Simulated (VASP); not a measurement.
# AlInSbN2 (Pmm2) in VASP: single point with PBE

Aim: the single point of AlInSbN2 with PBE.

Program: VASP 6.6.1. These are calculated values, not measurements. Logs are shortened: lines on timing, memory, paths and dates and some standing lists are left out, and cuts for length are marked.

### Step 1. The cell of the first run

Symmetry: Pmm2, No. 25, orthorhombic system. Conventional cell: a = 2.926 Å, b = 5.358 Å, c = 11.091 Å, α = 90.00°, β = 90.00°, γ = 90.00°. Within 3.8 Å of Al (site symmetry mm2) lie 1 Sb at 2.88 Å and 2 Al at 2.93 Å and 2 In at 2.94 Å. Within 3.9 Å of In (site symmetry mm2) lie 2 In at 2.93 Å and 2 Al at 2.94 Å and 2 Sb at 3.15 Å. Within 3.8 Å of Sb (site symmetry mm2) lie 1 Al at 2.88 Å and 2 Sb at 2.93 Å and 2 In at 3.15 Å. Within 1.5 Å of N (site symmetry mm2) lie 1 N at 1.10 Å. N (site symmetry mm2) has 1 N at 1.10 Å within 1.5 Å.

### Step 2. Single point, PBE

The input, POSCAR:

```
AlInSbN2
1.0
    2.9260235498      0.0000000000      0.0000000000
    0.0000000000      5.3577557151      0.0000000000
    0.0000000000      0.0000000000     11.0909331439
Al In Sb N
1 1 1 2
Direct
    0.0000000000      0.5000000000      0.4115864036
    0.0000000000      0.0000000000      0.5208190491
    0.0000000000      0.5000000000      0.6708871748
    0.0000000000      0.0000000000      0.1009482872
    0.0000000000      0.0000000000      1.0016067854
```

The input, INCAR.step1:

```
PREC = Accurate ; ENCUT = 520
EDIFF = 1E-6 ; ISMEAR = 0
SIGMA = 0.1 ; LREAL = False
LASPH = True ; NELM = 120
ALGO = Normal ; ISIF = 2
LWAVE = False ; LCHARG = True
GGA = PE ; NBANDS = 28
GGA_COMPAT = False ; NEDOS = 2001
LORBIT = 11
```

The input, KPOINTS.step1:

```
regular mesh
0
Gamma
  12 8 4
```

The input, INCAR.step2:

```
PREC = Accurate ; ENCUT = 520
EDIFF = 1E-6 ; ISMEAR = -5
SIGMA = 0.1 ; LREAL = False
LASPH = True ; NELM = 120
ALGO = Normal ; ISIF = 2
LWAVE = False ; LCHARG = False
GGA = PE ; LORBIT = 10
NBANDS = 28 ; NEDOS = 2001
ICHARG = 11 ; GGA_COMPAT = False
```

The input, KPOINTS.step2:

```
regular mesh
0
Gamma
  18 12 6
```

Potentials or basis: VASP PAW PBE potentials, release 64 (Al, In_d, Sb_d_GW, N).

The run is started by

```
$ cat potpaw_PBE.64/Al/POTCAR potpaw_PBE.64/In_d/POTCAR potpaw_PBE.64/Sb_d_GW/POTCAR potpaw_PBE.64/N/POTCAR > POTCAR
$ cp INCAR.step1 INCAR
$ cp KPOINTS.step1 KPOINTS
$ mpirun -np 1 vasp_std > vasp.out
$ cp INCAR.step2 INCAR
$ cp KPOINTS.step2 KPOINTS
$ mpirun -np 1 vasp_std > vasp.out
```

OUTCAR:

```text
PREC = Accurate
   ENCUT = 520
   EDIFF = 1E-6
   ISMEAR = -5
   LREAL = False
   LASPH = True
   NELM = 120
   ISIF = 2
   GGA = PE
   LORBIT = 10
   ICHARG = 11

 ion  position               nearest neighbor table
   1  0.000  0.500  0.412-   3 2.88   2 2.94   2 2.94
   2  0.000  0.000  0.521-   1 2.94   1 2.94   3 3.15   3 3.15
   3  0.000  0.500  0.671-   1 2.88   2 3.15   2 3.15
   4  0.000  0.000  0.101-   5 1.10
   5  0.000  0.000  0.002-   4 1.10

  LATTYP: Found a simple orthorhombic cell.
 ALAT       =     2.9260235498
 B/A-ratio  =     1.8310706062
 C/A-ratio  =     3.7904456185

  Lattice vectors:

 A1 = (   2.9260235498,   0.0000000000,   0.0000000000)
 A2 = (   0.0000000000,   5.3577557151,   0.0000000000)
 A3 = (   0.0000000000,   0.0000000000,  11.0909331439)

Analysis of symmetry for initial positions (statically):
=====================================================================
 Subroutine PRICEL returns:
 Original cell was already a primitive cell.

 Routine SETGRP: Setting up the symmetry group for a
 simple orthorhombic supercell.

 Subroutine GETGRP returns: Found  4 space group operations
 (whereof  4 operations were pure point group operations)
 out of a pool of  8 trial point group operations.

The static configuration has the point symmetry C_2v.

Analysis of symmetry for dynamics (positions and initial velocities):
=====================================================================
 Subroutine PRICEL returns:
 Original cell was already a primitive cell.

 Routine SETGRP: Setting up the symmetry group for a
 simple orthorhombic supercell.

 Subroutine GETGRP returns: Found  4 space group operations
 (whereof  4 operations were pure point group operations)
 out of a pool of  8 trial point group operations.

The dynamic configuration has the point symmetry C_2v.

 Subroutine INISYM returns: Found  4 space group operations
 (whereof  4 operations are pure point group operations),
 and found     1 'primitive' translations

----------------------------------------------------------------------------------------

                                     Primitive cell

  volume of cell :     173.8717

  direct lattice vectors                    reciprocal lattice vectors
     2.926023550  0.000000000  0.000000000     0.341760749  0.000000000  0.000000000
     0.000000000  5.357755715  0.000000000     0.000000000  0.186645314  0.000000000
     0.000000000  0.000000000 11.090933144     0.000000000  0.000000000  0.090163739

  length of vectors
     2.926023550  5.357755715 11.090933144     0.341760749  0.186645314  0.090163739

  position of ions in fractional coordinates (direct lattice)
     0.000000000  0.500000000  0.411586404
     0.000000000  0.000000000  0.520819049
     0.000000000  0.500000000  0.670887175
     0.000000000  0.000000000  0.100948287
     0.000000000  0.000000000  0.001606785

  ion indices of the primitive-cell ions
   primitive index   ion index
                 1           1
                 2           2
                 3           3
                 4           4
                 5           5

----------------------------------------------------------------------------------------

 KPOINTS: regular mesh

Automatic generation of k-mesh.
 Grid dimensions read from file:
 generate k-points for:   18   12    6

 Generating k-lattice:

  Cartesian coordinates                     Fractional coordinates (reciprocal lattice)
     0.018986708  0.000000000  0.000000000     0.055555556  0.000000000  0.000000000
     0.000000000  0.015553776  0.000000000     0.000000000  0.083333333  0.000000000
     0.000000000  0.000000000  0.015027290     0.000000000  0.000000000  0.166666667

  Length of vectors
     0.018986708  0.015553776  0.015027290

  Shift w.r.t. Gamma in fractional coordinates (k-lattice)
     0.000000000  0.000000000  0.000000000

 TETIRR: Found   3888 inequivalent tetrahedra from     7776

 Subroutine IBZKPT returns following result:
 ===========================================

 Found    280 irreducible k-points:

 Following reciprocal coordinates:
            Coordinates               Weight
  0.000000  0.000000  0.000000      1.000000
  0.055556  0.000000  0.000000      2.000000
  0.111111  0.000000  0.000000      2.000000
  0.166667  0.000000  0.000000      2.000000
  0.222222  0.000000  0.000000      2.000000
  0.277778  0.000000  0.000000      2.000000
[... 16 lines left out ...]
  0.111111  0.166667  0.000000      4.000000
  0.166667  0.166667  0.000000      4.000000
 [... further k-points ...]
   k-points           NKPTS =    280   k-points in BZ     NKDIM =    280   number of bands    NBANDS=     28
   number of dos      NEDOS =   2001   number of ions     NIONS =      5
   total plane-waves  NPLWV =  80640
   dimension x,y,z NGX =    24 NGY =   40 NGZ =   84
   dimension x,y,z NGXF=    48 NGYF=   80 NGZF=  168
   ions per type =               1   1   1   2
   NGX,Y,Z   is equivalent  to a cutoff of  13.64, 12.41, 12.59 a.u.
   NGXF,Y,Z  is equivalent  to a cutoff of  27.27, 24.82, 25.18 a.u.
 SYSTEM =  unknown system
   PREC   = accura    normal or accurate (medium, high low for compatibility)
   ISTART =      0    job   : 0-new  1-cont  2-samecut
   ICHARG =     11    charge: 1-file 2-atom 10-const
   ISPIN  =      1    spin polarized calculation?
   LNONCOLLINEAR =      F non collinear calculations
   LSORBIT =      F    spin-orbit coupling
   LASPH  =      T    aspherical Exc in radial PAW
   ENCUT  =  520.0 eV  38.22 Ry    6.18 a.u.   5.44  9.96 20.62*2*pi/ulx,y,z
   NELM   =    120;   NELMIN=  2; NELMDL=  0     # of ELM steps
   EDIFF  = 0.1E-05   stopping-criterion for ELM
   LREAL  =      F    real-space projection
   EDIFFG = 0.1E-04   stopping-criterion for IOM
   NSW    =      0    number of steps for IOM
   IBRION =     -1    ionic relax: 0-MD 1-quasi-New 2-CG
   NFREE  =      0    steps in history (QN), initial steepest desc. (CG)
   ISIF   =      2    stress and relaxation
   ISYM   =      2    0-nonsym 1-usesym 2-fastsym
   POTIM  = 0.5000    time-step for ionic-motion
   TEBEG  =    0.0;   TEEND  =   0.0 temperature during run
   PSTRESS=    0.0 pullay stress
   NELECT =      41.0000    total number of electrons
   NUPDOWN=      -1.0000    fix difference up-down
   EMIN   =  10.00;   EMAX   =-10.00  energy-range for DOS
   EFERMI =   0.00;   METHOD = LEGACY
   ISMEAR =    -5;   SIGMA  =   0.10  broadening in eV -4-tet -1-fermi 0-gaus
   EFERMI_NEDOS =   21; number of points for ismear=-14 and -15
   IALGO  =     38    algorithm
   IMIX   =      4    mixing-type and parameters
     AMIX     =   0.40;   BMIX     =  1.00
     AMIX_MAG =   1.60;   BMIX_MAG =  1.00
  volume/ion in A,a.u.               =      34.77       234.67
  Fermi-wavevector in a.u.,A,eV,Ry     =   1.011408  1.911285 13.918035  1.022947
  Thomas-Fermi vector in A             =   2.144456
   LORBIT       =     10    0 simple, 1 ext, 2 COOP (PROOUT), +10 PAW based schemes
   GGA     = PE    functional components
   LHFCALC =     F    Hartree Fock is set to
   AEXX    =    0.0000 exact exchange contribution
   IVDW    =     0    specifies the selected vdW correction
   LEPSILON=     F    determine dielectric tensor
   LRPA    =     F    only Hartree local field effects (RPA)
 non-spin polarized calculation
 Fermi weights with tetrahedron method with Bloechl corrections
  energy-cutoff  :      520.00
  volume of cell :      173.87
 maximum number of plane-waves:      4722
 NGX is ok and might be reduce to    24

 number of electron      40.9999995 magnetization

 Free energy of the ion-electron system (eV)
  ---------------------------------------------------
  ext. energy  EPLUGINS =         0.00000000
  ---------------------------------------------------
  free energy    TOTEN  =       -25.69108596 eV

  energy without entropy =      -25.69108596  energy(sigma->0) =      -25.69108596

 E-fermi :   1.2308     XC(G=0):  -6.9105

 val. band max:        1.2465543818   @ k =   0.0556   0.0000   0.5000
 cond. band min:       1.3284787884   @ k =   0.3889   0.1667   0.0000
 fundamental gap:      0.0819244066
 Fermi energy:         1.2307790116

 k-point     1 :       0.0000    0.0000    0.0000
  band No.  band energies     occupation
      1     -27.8279      2.00000
      2     -27.5940      2.00000
      3     -27.5846      2.00000
      4     -27.5661      2.00000
      5     -27.5633      2.00000
      6     -23.1662      2.00000
[... 20 lines left out ...]
     27       5.7968      0.00000
     28       7.0123      0.00000

 k-point     2 :       0.0556    0.0000    0.0000
  band No.  band energies     occupation
      1     -27.8193      2.00000
      2     -27.5968      2.00000
      3     -27.5874      2.00000
      4     -27.5658      2.00000
      5     -27.5631      2.00000
      6     -23.1596      2.00000
[... 20 lines left out ...]
     27       5.8489      0.00000
     28       6.8645      0.00000

 k-point     3 :       0.1111    0.0000    0.0000
  band No.  band energies     occupation
      1     -27.7947      2.00000
      2     -27.6047      2.00000
      3     -27.5953      2.00000
      4     -27.5650      2.00000
      5     -27.5623      2.00000
      6     -23.1404      2.00000
[... 20 lines left out ...]
     27       5.5019      0.00000
     28       6.0045      0.00000

 k-point     4 :       0.1667    0.0000    0.0000
  band No.  band energies     occupation
      1     -27.7568      2.00000
      2     -27.6168      2.00000
      3     -27.6075      2.00000
      4     -27.5638      2.00000
      5     -27.5610      2.00000
      6     -23.1109      2.00000
[... 20 lines left out ...]
     27       5.6299      0.00000
     28       6.2709      0.00000

 k-point     5 :       0.2222    0.0000    0.0000
  band No.  band energies     occupation
      1     -27.7101      2.00000
      2     -27.6317      2.00000
      3     -27.6224      2.00000
      4     -27.5622      2.00000
      5     -27.5595      2.00000
      6     -23.0741      2.00000
[... 20 lines left out ...]
     27       5.4245      0.00000
     28       6.0265      0.00000

 k-point     6 :       0.2778    0.0000    0.0000
  band No.  band energies     occupation
      1     -27.6603      2.00000
      2     -27.6474      2.00000
      3     -27.6382      2.00000
      4     -27.5606      2.00000
      5     -27.5579      2.00000
      6     -23.0345      2.00000
[... 463 lines left out ...]
      5     -27.5634      2.00000
      6     -23.1661      2.00000
[... 20 lines left out ...]
     27       5.3147      0.00000
     28       7.7379      0.00000

 k-point    22 :       0.0556    0.1667    0.0000
  band No.  band energies     occupation
      1     -27.8193      2.00000
      2     -27.5968      2.00000
      3     -27.5874      2.00000
      4     -27.5658      2.00000
      5     -27.5631      2.00000
      6     -23.1595      2.00000
[... 20 lines left out ...]
     27       5.3646      0.00000
     28       6.9494      0.00000

 k-point    23 :       0.1111    0.1667    0.0000
  band No.  band energies     occupation
      1     -27.7947      2.00000
      2     -27.6047      2.00000
      3     -27.5953      2.00000
      4     -27.5650      2.00000
      5     -27.5623      2.00000
      6     -23.1404      2.00000
[... 20 lines left out ...]
     27       5.4979      0.00000
     28       5.5830      0.00000

 k-point    24 :       0.1667    0.1667    0.0000
  band No.  band energies     occupation
      1     -27.7568      2.00000
      2     -27.6168      2.00000
      3     -27.6075      2.00000
      4     -27.5637      2.00000
      5     -27.5611      2.00000
      6     -23.1107      2.00000
[... 20 lines left out ...]
     27       5.6167      0.00000
     28       5.7609      0.00000

 [... further k-points ...]

------------------------ aborting loop because EDIFF is reached ----------------------------------------

  FORCE on cell =-STRESS in cart. coord.  units (eV):
  Direction    XX          YY          ZZ          XY          YZ          ZX
  --------------------------------------------------------------------------------------
  -------------------------------------------------------------------------------------
  Total        3.3331439      2.6903603      4.2617937      0.0000000      0.0000000      0.0000000
  in kB       30.7139610     24.7908956     39.2712015      0.0000000      0.0000000      0.0000000
  external PRESSURE =      31.5920194 kB  Pullay stress =       0.0000000 kB

 VOLUME and BASIS-vectors are now :
 -----------------------------------------------------------------------------
  energy-cutoff  :      520.00
  volume of cell :      173.87
      direct lattice vectors                 reciprocal lattice vectors
     2.926023550  0.000000000  0.000000000     0.341760749  0.000000000  0.000000000
     0.000000000  5.357755715  0.000000000     0.000000000  0.186645314  0.000000000
     0.000000000  0.000000000 11.090933144     0.000000000  0.000000000  0.090163739

 POSITION                                       TOTAL-FORCE (eV/Angst)
 -----------------------------------------------------------------------------------
      0.00000      2.67888      4.56488         0.000000      0.000000      0.070355
      0.00000      0.00000      5.77637         0.000000      0.000000      0.045393
      0.00000      2.67888      7.44076         0.000000      0.000000     -0.101091
      0.00000      0.00000      1.11961         0.000000      0.000000      1.755267
      0.00000      0.00000      0.01782         0.000000      0.000000     -1.769924
 -----------------------------------------------------------------------------------
    total drift:                               -0.000000     -0.000000      0.037992

  FREE ENERGIE OF THE ION-ELECTRON SYSTEM (eV)
  ---------------------------------------------------
  free  energy   TOTEN  =       -25.6910859552 eV

  energy  without entropy=      -25.6910859552  energy(sigma->0) =      -25.69108596

 total charge

# of ion       s       p       d       f       tot
--------------------------------------------------
    1        0.488   0.251   0.000   0.000   0.738
    2        0.956   0.551   9.845   0.000  11.352
    3        1.343   1.417   9.989   0.008  12.757
    4        1.376   2.499   0.000   0.000   3.874
    5        1.376   2.496   0.000   0.000   3.872
--------------------------------------------------
tot          5.539   7.213  19.835   0.008  32.595
```

Wall time 18 min (1 thread of Intel Xeon Platinum 8559C (Emerald Rapids), shared host); peak memory 1.6 GiB.

Results:

* Valence electrons inside the program's atomic spheres: Al 0.74; In 11.35; Sb 12.76; N 3.87

Caveat: the standard files for N, O and F lose accuracy on very short bonds; spin-orbit coupling is left out, which moves the levels of the heavy elements; this functional lacks dispersion, which binds layers or chains, so the pressure and a relaxed spacing across them are unreliable; an odd number of electrons without spin polarisation forces a metal; a magnetic or distorted state may lie lower.
